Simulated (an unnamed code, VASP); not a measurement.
## Fe5CoGe6: VASP beside the unnamed code

```
Co Ge Fe
1.0
     4.02560    0.00000    0.00000
     0.00000    4.93627    0.00000
     0.00000    0.00000    8.65811
Co Ge Fe
1 6 5
Direct
  0.00000 0.50000 0.00000
  0.00000 0.00000 0.00000
  0.00000 0.50000 0.50000
  0.50000 0.00000 0.33091
  0.50000 0.50000 0.83609
  0.50000 0.50000 0.16391
  0.50000 0.00000 0.66909
  0.00000 0.00000 0.50000
  0.00000 0.25075 0.25366
  0.00000 0.74925 0.74634
  0.00000 0.74925 0.25366
  0.00000 0.25075 0.74634
```

Alike in both runs: task single point; functional PBE; k mesh 4 × 4 × 2; occupations gaussian, width 0.1 eV; collinear spin.

|  | VASP | unnamed code |
| --- | --- | --- |
| version | VASP 6.6.1 | unnamed code |
| potentials or method | VASP PAW PBE potentials, release 64 (Co, Ge_d, Fe) | scalar-relativistic, plane waves, PAW |
| plane-wave cutoff (eV) | 520 | 420 |
| valence electrons in the cell | 133 | 181 |

The unnamed code gave:

| Quantity | Value |
| --- | --- |
| gap on the k mesh at the Fermi level (eV) | none |
| pressure (GPa) | 0.1 |
| traceless stress, the component that is largest in VASP (GPa) | -0.34 |
| rms of the force components (eV/Å) | 0.039 |
| net moment per atom (μB) | 0.56 |
| size of the moment on the site where the two differ most (μB) | 0.03 |

Task: Which values does VASP return?

Result: gap on the k mesh at the Fermi level (eV): none; pressure (GPa): 0.1; traceless stress, the component that is largest in VASP (GPa): -0.43; rms of the force components (eV/Å): 0.039; net moment per atom (μB): 0.56; size of the moment on the site where the two differ most (μB): 0.06.

Site moments also hang on the region over which each program counts them. Atom by atom the forces differ by 0.003 eV/Å (rms over components). A gap of «none» marks a metal or a gap that the smearing closes. VASP's potentials hold 133 valence electrons a cell and the unnamed code's 181, so a difference there can come from the potentials and not from the codes.

The k mesh is coarse, so the values compare programs but aren't converged.

How long it took:

|  | VASP | unnamed code |
| --- | --- | --- |
| wall time | not given | 32 s |
| run on | 4 cores (one MPI rank each) | 4 threads |
| processor | virtual AMD Turin | Intel Xeon 6975P-C (Granite Rapids) |
| launch command | `mpirun -np 4 vasp_std > vasp.out` | `dft run input.yaml --threads 4 --pin off --max-ram 8192MiB --backend cpu --events-out ev --progress --plain --runs-dir out` |

Each time is that of a single run on a shared host, so it is rough. A time includes anything else that the run computed. The unnamed code was a development build. These times show the scale of the cost.
